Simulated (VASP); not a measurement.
Write the native input for VASP 6.6.1 that does the following.

- Task: single point
- Functional: PBE
- Potentials or basis: VASP PAW PBE potentials, release 64 (Na_pv, H)
- Cutoff: 520 eV
- k mesh: 6 × 6 × 6
- Occupations: gaussian, width 0.02 eV
- Spin: no spin polarisation
- Dipole correction: no
- Further INCAR settings: ALGO = Normal; EDIFF = 1e-07; NBANDS = 16

The structure of NaH lies in POSCAR:

```
NaH
1.0
    1.7629647984      1.0178482009      6.1056991000
   -1.7629647984      1.0178482009      6.1056991000
    0.0000000000     -2.0356964019      6.1056991000
Na H
2 2
Direct
    0.2419950000      0.2419950000      0.2419950000
    0.4063420000      0.4063420000      0.4063420000
    0.0137680000      0.0137680000      0.0137680000
    0.5235300000      0.5235300000      0.5235300000
```

One way to write it, as run:

INCAR

```
SYSTEM = NaH
PREC = Accurate
ENCUT = 520
EDIFF = 1E-7
ISMEAR = 0
SIGMA = 0.02
LREAL = .FALSE.
LASPH = .TRUE.
NELM = 100
ALGO = Normal
ISIF = 2
LWAVE = .FALSE.
LCHARG = .TRUE.
GGA = PE
LELF = .TRUE.
LVHAR = .TRUE.
NBANDS = 16
```

KPOINTS

```
Automatic mesh
0
G
  6 6 6
  0 0 0
```

Potentials or basis: VASP PAW PBE potentials, release 64 (Na_pv, H).

Run with:

```bash
$ cat potpaw_PBE.64/Na_pv/POTCAR potpaw_PBE.64/H/POTCAR > POTCAR
$ mpirun -np 1 vasp_std > vasp.out
```

Results of the run:

```yaml
Pressure: 0.0 GPa
Band_gap_on_the_k_mesh: 3.26 eV (least direct gap 3.77 eV)
```

Wall time 31 s on 1 thread of Intel(R) Xeon(R) 6975P-C (Granite Rapids) (shared host), peak memory 0.29 GiB.
